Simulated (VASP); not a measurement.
# BeC2 (I4/mmm) in VASP: notebook

Runs on BeC2. Level: PBEsol. Tasks: vibrations by perturbation theory.

Everything below comes from runs of VASP 6.6.1. Logs are shortened: lines on timing, memory, paths and dates and some standing lists are left out, and cuts for length are marked.

### Step 1. The cell of the first run

The structure is tetragonal, space group I4/mmm (No. 139). The conventional cell has a = 3.420 Å, b = 3.420 Å, c = 4.675 Å, α = 90.00°, β = 90.00°, γ = 90.00°. Be (site symmetry 4/mmm) has 2 C at 1.71 Å within 2.3 Å. C (site symmetry 4mm) has 1 C at 1.25 Å and 1 Be at 1.71 Å within 1.8 Å.

### Step 2. Vibrations by perturbation theory, PBEsol

Contents of INCAR:

```
ALGO = Normal
EDIFF = 1E-8
ENCUT = 520
GGA = PS
IBRION = 8
ISIF = 2
ISMEAR = 0
LASPH = True
LCHARG = False
LEPSILON = True
LREAL = False
LWAVE = False
NELM = 100
NSW = 1
PREC = Accurate
SIGMA = 0.01
```

Contents of KPOINTS:

```
k-points
0
Gamma
  10 10 10
```

Contents of POSCAR:

```
BeC2
1.0
   -1.7101782599      1.7101782599      2.3375284665
    1.7101782599     -1.7101782599      2.3375284665
    1.7101782599      1.7101782599     -2.3375284665
Be C
1 2
Direct
    0.0000000000      0.0000000000      0.0000000000
    0.6339011010      0.6339011010      0.0000000000
    0.3660988990      0.3660988990      0.0000000000
```

Potentials or basis: VASP PAW PBE potentials, release 64 (Be, C).

Run with:

```
> cat potpaw_PBE.64/Be/POTCAR potpaw_PBE.64/C/POTCAR > POTCAR
> mpirun -np 1 vasp_std > vasp.out
```

OUTCAR:

```text
EDIFF = 1E-8
   ENCUT = 520
   GGA = PS
   IBRION = 8
   ISIF = 2
   ISMEAR = 0
   LASPH = True
   LEPSILON = True
   LREAL = False
   NELM = 100
   NSW = 1
   PREC = Accurate

 ion  position               nearest neighbor table
   1  0.000  0.000  0.000-   2 1.71   3 1.71
   2  0.634  0.634  0.000-   3 1.25   1 1.71
   3  0.366  0.366  0.000-   2 1.25   1 1.71

  LATTYP: Found a body centered tetragonal cell.
 ALAT       =     3.4203565198
 C/A-ratio  =     1.3668332251

  Lattice vectors:

 A1 = (  -1.7101782599,   1.7101782599,   2.3375284665)
 A2 = (   1.7101782599,  -1.7101782599,   2.3375284665)
 A3 = (   1.7101782599,   1.7101782599,  -2.3375284665)

Analysis of symmetry for initial positions (statically):
=====================================================================
 Subroutine PRICEL returns:
 Original cell was already a primitive cell.

 Routine SETGRP: Setting up the symmetry group for a
 body centered tetragonal supercell.

 Subroutine GETGRP returns: Found 16 space group operations
 (whereof 16 operations were pure point group operations)
 out of a pool of 16 trial point group operations.

The static configuration has the point symmetry D_4h.

Analysis of symmetry for dynamics (positions and initial velocities):
=====================================================================
 Subroutine PRICEL returns:
 Original cell was already a primitive cell.

 Routine SETGRP: Setting up the symmetry group for a
 body centered tetragonal supercell.

 Subroutine GETGRP returns: Found 16 space group operations
 (whereof 16 operations were pure point group operations)
 out of a pool of 16 trial point group operations.

The dynamic configuration has the point symmetry D_4h.

[... 550 lines left out ...]
          XX          YY          ZZ          XY          YZ          ZX
  --------------------------------------------------------------------------------
  x     0.00000     0.00000     0.00000     0.00000     0.00000     0.00000
  y     0.00000     0.00000     0.00000     0.00000     0.00000     0.00000
  z     0.00000     0.00000     0.00000     0.00000     0.00000     0.00000

 PIEZOELECTRIC TENSOR (including local field effects)  for field in x, y, z        (C/m^2)
          XX          YY          ZZ          XY          YZ          ZX
  --------------------------------------------------------------------------------
  x     0.00000     0.00000     0.00000     0.00000     0.00000     0.00000
  y     0.00000     0.00000     0.00000     0.00000     0.00000     0.00000
  z     0.00000     0.00000     0.00000     0.00000     0.00000     0.00000

 BORN EFFECTIVE CHARGES (including local field effects) (in |e|, cummulative output)
 ---------------------------------------------------------------------------------
 ion    1
    1     2.86078     0.00000     0.00000
    2     0.00000     2.86078    -0.00000
    3     0.00000     0.00000     1.41765
 ion    2
    1    -1.43039     0.00000     0.00000
    2     0.00000    -1.43039     0.00000
    3     0.00000     0.00000    -0.70883
 ion    3
    1    -1.43039    -0.00000     0.00000
    2    -0.00000    -1.43039     0.00000
    3     0.00000     0.00000    -0.70883

 INTERNAL STRAIN TENSOR FOR ION    3 for displacements in x,y,z  (eV/Angst):
          X           Y           Z          XY          YZ          ZX
  --------------------------------------------------------------------------------
  x     0.00000     0.00000     0.00000     0.00000     0.00000    -1.69781
  y     0.00000     0.00000     0.00000     0.00000    -2.34649     0.00000
  z     0.26767     0.26767    73.99303     0.00000     0.00000     0.00000

 SECOND DERIVATIVES (NOT SYMMETRIZED)
 ------------------------------------
               1X          1Y          1Z          2X          2Y          2Z          3X          3Y          3Z
  1X     4.628166    0.000000    0.000000   -2.314083    0.000000    0.000000   -2.314083   -0.000000    0.000000
  1Y    -0.000000    4.628166    0.000000    0.000000   -2.314083    0.000000    0.000000   -2.314083    0.000000
  1Z     0.000000    0.000000  -27.025006    0.000000   -0.000000   13.512503    0.000000    0.000000   13.512503
  2X    -2.314547   -0.000000    0.000000   -2.988456    0.000000    0.000000    5.303003    0.000000    0.000000
  2Y     0.000000   -2.314547    0.000000    0.000000   -2.988456   -0.000000    0.000000    5.303003    0.000000
  2Z     0.000000    0.000000   13.511958    0.000000    0.000000  -90.547646    0.000000    0.000000   77.035688
  3X    -2.314547   -0.000000    0.000000    5.303003    0.000000    0.000000   -2.988456    0.000000    0.000000
  3Y     0.000000   -2.314547    0.000000    0.000000    5.303003    0.000000    0.000000   -2.988456   -0.000000
  3Z     0.000000    0.000000   13.511958    0.000000    0.000000   77.035688    0.000000    0.000000  -90.547646

 Eigenvectors and eigenvalues of the dynamical matrix
 ----------------------------------------------------

   1 f  =   58.395120 THz   366.907361 2PiTHz 1947.851541 cm-1   241.502703 meV
             X         Y         Z           dx          dy          dz
      0.000000  0.000000  0.000000    -0.000000    0.000000    0.000000
      0.000000  0.000000  2.963524     0.000000   -0.000000   -0.707107
      0.000000  0.000000  1.711533    -0.000000    0.000000    0.707107
[... 43 lines left out ...]
   9 f/i=   13.137567 THz    82.545770 2PiTHz  438.222078 cm-1    54.332589 meV
             X         Y         Z           dx          dy          dz
      0.000000  0.000000  0.000000     0.837291   -0.161470    0.000000
      0.000000  0.000000  2.963524    -0.362690    0.069944    0.000000
      0.000000  0.000000  1.711533    -0.362690    0.069944    0.000000

--------------------------------------------------------------------------------------------------------

 MACROSCOPIC STATIC DIELECTRIC TENSOR IONIC CONTRIBUTION
 ------------------------------------------------------
          -0.000000    -0.000000     0.000000
          -0.000000    -0.000000     0.000000
           0.000000     0.000000     0.492090
 ------------------------------------------------------

 ELASTIC MODULI CONTR FROM IONIC RELAXATION (kBar)
 Direction    XX          YY          ZZ          XY          YZ          ZX
 --------------------------------------------------------------------------------
 XX          -0.0501     -0.0501    -13.8487      0.0000     -0.0000     -0.0000
 YY          -0.0501     -0.0501    -13.8487      0.0000     -0.0000     -0.0000
 ZZ         -13.8487    -13.8487  -3828.1747      0.0000     -0.0000     -0.0000
 XY           0.0000      0.0000      0.0000      0.0000      0.0000      0.0000
 YZ          -0.0000     -0.0000     -0.0000      0.0000    -77.8124     -0.0000
 ZX          -0.0000     -0.0000     -0.0000      0.0000     -0.0000    -40.7370
 --------------------------------------------------------------------------------

 PIEZOELECTRIC TENSOR IONIC CONTR  for field in x, y, z        (C/m^2)
          XX          YY          ZZ          XY          YZ          ZX
  --------------------------------------------------------------------------------
  x     0.00000     0.00000     0.00000     0.00000    -0.00000    -0.00000
  y     0.00000     0.00000     0.00000     0.00000     0.00000    -0.00000
  z     0.00000     0.00000     0.00000     0.00000    -0.00000     0.00000
```

stdout:

```text
POSCAR found type information on POSCAR BeC
 POSCAR found :  2 types and       3 ions
 scaLAPACK will be used
 -----------------------------------------------------------------------------
|                                                                             |
|                                                                             |
[... 47 lines left out ...]
 first order change of Fermi-energy   0.63988E-04
 force on displaced ion       2 direction 1 :  -2.988  -0.000  -0.001
 Born effective charge ion    2 direction 1 :  -1.431   0.000   0.001
 Linear response progress:
 first order change of Fermi-energy   0.10217E+02
 force on displaced ion       2 direction 3 :   0.000   0.000 -90.548
 Born effective charge ion    2 direction 3 :   0.000   0.000  -0.707
 Born effective charges drift removed
 Linear response finished
```

Run time: 4.6 min. Hardware: 1 thread of Intel Xeon 6975P-C (Granite Rapids), shared host; peak memory 0.3 GiB.

What came out:

```
Electronic dielectric tensor (diagonal) : 6.78, 6.78, 9.12
Born charges (mean of the diagonal)     : Be +2.38; C -1.19 e
Highest phonon frequency at Γ           : 1948 cm⁻¹
Most unstable mode                      : 438i cm⁻¹
```

Phonon frequencies in cm⁻¹ (negative: imaginary):
| q point | frequencies |
| --- | --- |
| (0.000, 0.000, 0.000) | -438 -438 0 0 0 433 433 1059 1948 |

Electronic dielectric tensor:
```
6.78 0.00 0.00
0.00 6.78 0.00
0.00 0.00 9.12
```

Born effective charge tensors (e):
atom 1, Be
```
2.86 0.00 0.00
0.00 2.86 0.00
0.00 0.00 1.42
```
atom 2, C
```
-1.43  0.00  0.00
 0.00 -1.43  0.00
 0.00  0.00 -0.71
```
atom 3, C
```
-1.43  0.00  0.00
 0.00 -1.43  0.00
 0.00  0.00 -0.71
```

Caveat: the cell stands under pressure or tension, which shifts response properties; some modes are imaginary; the PAW data sets were made with another functional, which shifts forces and pressure a little.

### Step 3. Vibrations by perturbation theory, PBEsol

This run uses another cell than the first one, of 9.64 Å³/atom.

Contents of INCAR:

```
SYSTEM = BeC2
PREC     = Accurate       ! precision mode
ENCUT    = 520            ! plane-wave cutoff, eV
EDIFF    = 1E-8           ! SCF threshold, eV
ISMEAR   = 0              ! smearing method
SIGMA    = 0.01           ! smearing width, eV
LREAL    = .False.        ! projectors in reciprocal space
LASPH    = .True.         ! aspherical terms in the spheres
NELM     = 60             ! most SCF steps
ALGO     = Normal         ! electronic algorithm
ISIF     = 2              ! what is computed and relaxed
LWAVE    = .False.        ! write WAVECAR
LCHARG   = .False.        ! write CHGCAR
GGA      = PS             ! functional
NBANDS   = 12             ! bands
IBRION   = 8              ! ionic algorithm
NSW      = 1              ! ionic steps
LEPSILON = .True.         ! dielectric tensor by DFPT
```

Contents of KPOINTS:

```
Automatic mesh
0
Gamma
  10 10 10
  0 0 0
```

Contents of POSCAR:

```
BeC2
1.0
   -1.7589001563      1.7589001563      2.3362177590
    1.7589001563     -1.7589001563      2.3362177590
    1.7589001563      1.7589001563     -2.3362177590
Be C
1 2
Direct
    0.0000000000      0.0000000000      0.0000000000
    0.6339266720      0.6339266720      0.0000000000
    0.3660733280      0.3660733280      0.0000000000
```

Potentials or basis: VASP PAW PBE potentials, release 64 (Be, C).

Run with:

```
> cat potpaw_PBE.64/Be/POTCAR potpaw_PBE.64/C/POTCAR > POTCAR
> mpirun -np 1 vasp_std > vasp.out
```

OUTCAR:

```text
SYSTEM = BeC2
   PREC = Accurate
   ENCUT = 520
   EDIFF = 1E-8
   ISMEAR = 0
   LREAL = .False.
   LASPH = .True.
   NELM = 60
   ISIF = 2
   GGA = PS
   IBRION = 8
   NSW = 1
   LEPSILON = .True.

 ion  position               nearest neighbor table
   1  0.000  0.000  0.000-   2 1.71   3 1.71
   2  0.634  0.634  0.000-   3 1.25   1 1.71
   3  0.366  0.366  0.000-   2 1.25   1 1.71

  LATTYP: Found a body centered tetragonal cell.
 ALAT       =     3.5178003126
 C/A-ratio  =     1.3282264776

  Lattice vectors:

 A1 = (  -1.7589001563,   1.7589001563,   2.3362177590)
 A2 = (   1.7589001563,  -1.7589001563,   2.3362177590)
 A3 = (   1.7589001563,   1.7589001563,  -2.3362177590)

Analysis of symmetry for initial positions (statically):
=====================================================================
 Subroutine PRICEL returns:
 Original cell was already a primitive cell.

 Routine SETGRP: Setting up the symmetry group for a
 body centered tetragonal supercell.

 Subroutine GETGRP returns: Found 16 space group operations
 (whereof 16 operations were pure point group operations)
 out of a pool of 16 trial point group operations.

The static configuration has the point symmetry D_4h.

Analysis of symmetry for dynamics (positions and initial velocities):
=====================================================================
 Subroutine PRICEL returns:
 Original cell was already a primitive cell.

[... 644 lines left out ...]
 ion    1
    1     2.80002    -0.00000     0.00000
    2    -0.00000     2.80002    -0.00000
    3     0.00000     0.00000     1.61189
 ion    2
    1    -1.40001     0.00000     0.00000
    2     0.00000    -1.40001     0.00000
    3    -0.00000    -0.00000    -0.80595
 ion    3
    1    -1.40001     0.00000     0.00000
    2     0.00000    -1.40001     0.00000
    3    -0.00000     0.00000    -0.80595

 INTERNAL STRAIN TENSOR FOR ION    3 for displacements in x,y,z  (eV/Angst):
          X           Y           Z          XY          YZ          ZX
  --------------------------------------------------------------------------------
  x     0.00000     0.00000     0.00000     0.00000     0.00000    -1.62754
  y     0.00000     0.00000     0.00000     0.00000    -2.21946     0.00000
  z     0.51808     0.51808    73.94754     0.00000     0.00000     0.00000

 SECOND DERIVATIVES (NOT SYMMETRIZED)
 ------------------------------------
               1X          1Y          1Z          2X          2Y          2Z          3X          3Y          3Z
  1X     4.267763   -0.000000    0.000000   -2.133882   -0.000000    0.000000   -2.133882   -0.000000    0.000000
  1Y     0.000000    4.267763    0.000000    0.000000   -2.133882    0.000000    0.000000   -2.133882    0.000000
  1Z     0.000000   -0.000000  -27.365868    0.000000    0.000000   13.682934    0.000000    0.000000   13.682934
  2X    -2.133838   -0.000000    0.000000   -2.970637    0.000000    0.000000    5.104475    0.000000    0.000000
  2Y     0.000000   -2.133838    0.000000    0.000000   -2.970637   -0.000000    0.000000    5.104475    0.000000
  2Z     0.000000    0.000000   13.682770    0.000000    0.000000  -91.431634    0.000000   -0.000000   77.748864
  3X    -2.133838   -0.000000    0.000000    5.104475    0.000000    0.000000   -2.970637    0.000000    0.000000
  3Y     0.000000   -2.133838    0.000000    0.000000    5.104475    0.000000    0.000000   -2.970637   -0.000000
  3Z     0.000000    0.000000   13.682770    0.000000   -0.000000   77.748864    0.000000    0.000000  -91.431634

 Eigenvectors and eigenvalues of the dynamical matrix
 ----------------------------------------------------

   1 f  =   58.672729 THz   368.651632 2PiTHz 1957.111593 cm-1   242.650803 meV
             X         Y         Z           dx          dy          dz
      0.000000  0.000000  0.000000    -0.000000    0.000000   -0.000000
      0.000000  0.000000  2.961981     0.000000   -0.000000   -0.707107
      0.000000  0.000000  1.710454    -0.000000    0.000000    0.707107
[... 43 lines left out ...]
   9 f/i=   12.615300 THz    79.264267 2PiTHz  420.801109 cm-1    52.172665 meV
             X         Y         Z           dx          dy          dz
      0.000000  0.000000  0.000000    -0.136259   -0.841787    0.000000
      0.000000  0.000000  2.961981     0.059017    0.364597    0.000000
      0.000000  0.000000  1.710454     0.059017    0.364597    0.000000

--------------------------------------------------------------------------------------------------------

 MACROSCOPIC STATIC DIELECTRIC TENSOR IONIC CONTRIBUTION
 ------------------------------------------------------
           0.000000    -0.000000    -0.000000
          -0.000000     0.000000    -0.000000
          -0.000000    -0.000000     0.594259
 ------------------------------------------------------

 ELASTIC MODULI CONTR FROM IONIC RELAXATION (kBar)
 Direction    XX          YY          ZZ          XY          YZ          ZX
 --------------------------------------------------------------------------------
 XX          -0.1758     -0.1758    -25.0991      0.0000      0.0000      0.0000
 YY          -0.1758     -0.1758    -25.0991      0.0000      0.0000      0.0000
 ZZ         -25.0991    -25.0991  -3582.4657      0.0000      0.0000      0.0000
 XY           0.0000      0.0000      0.0000      0.0000      0.0000      0.0000
 YZ           0.0000      0.0000      0.0000      0.0000    -67.6131     -0.0000
 ZX           0.0000      0.0000      0.0000      0.0000     -0.0000    -36.3581
 --------------------------------------------------------------------------------

 PIEZOELECTRIC TENSOR IONIC CONTR  for field in x, y, z        (C/m^2)
          XX          YY          ZZ          XY          YZ          ZX
  --------------------------------------------------------------------------------
  x    -0.00000    -0.00000    -0.00000     0.00000     0.00000     0.00000
  y    -0.00000    -0.00000    -0.00000     0.00000     0.00000     0.00000
  z     0.00000     0.00000    -0.00000     0.00000     0.00000     0.00000
```

It took 5.3 min on 1 thread of Intel Xeon 6975P-C (Granite Rapids), shared host; peak memory 0.35 GiB.

Results:

```yaml
Electronic_dielectric_tensor_diagonal: 6.44, 6.44, 8.31
Born_charges_mean_of_the_diagonal: Be +2.40; C -1.20 e
Highest_phonon_frequency_at_Γ: 1957 cm⁻¹
Most_unstable_mode: 421i cm⁻¹
```

Phonon frequencies in cm⁻¹ (negative: imaginary):
```tsv
q point	frequencies
(0.000, 0.000, 0.000)	-421 -421 0 0 0 428 428 1066 1957
```

Electronic dielectric tensor:
```
6.44 0.00 0.00
0.00 6.44 0.00
0.00 0.00 8.31
```

Born effective charge tensors (e):
atom 1, Be
```
2.80 0.00 0.00
0.00 2.80 0.00
0.00 0.00 1.61
```
atom 2, C
```
-1.40  0.00  0.00
 0.00 -1.40  0.00
 0.00  0.00 -0.81
```
atom 3, C
```
-1.40  0.00  0.00
 0.00 -1.40  0.00
 0.00  0.00 -0.81
```

Caveat: the cell stands under pressure or tension, which shifts response properties; some modes are imaginary; the PAW data sets were made with another functional, which shifts forces and pressure a little.
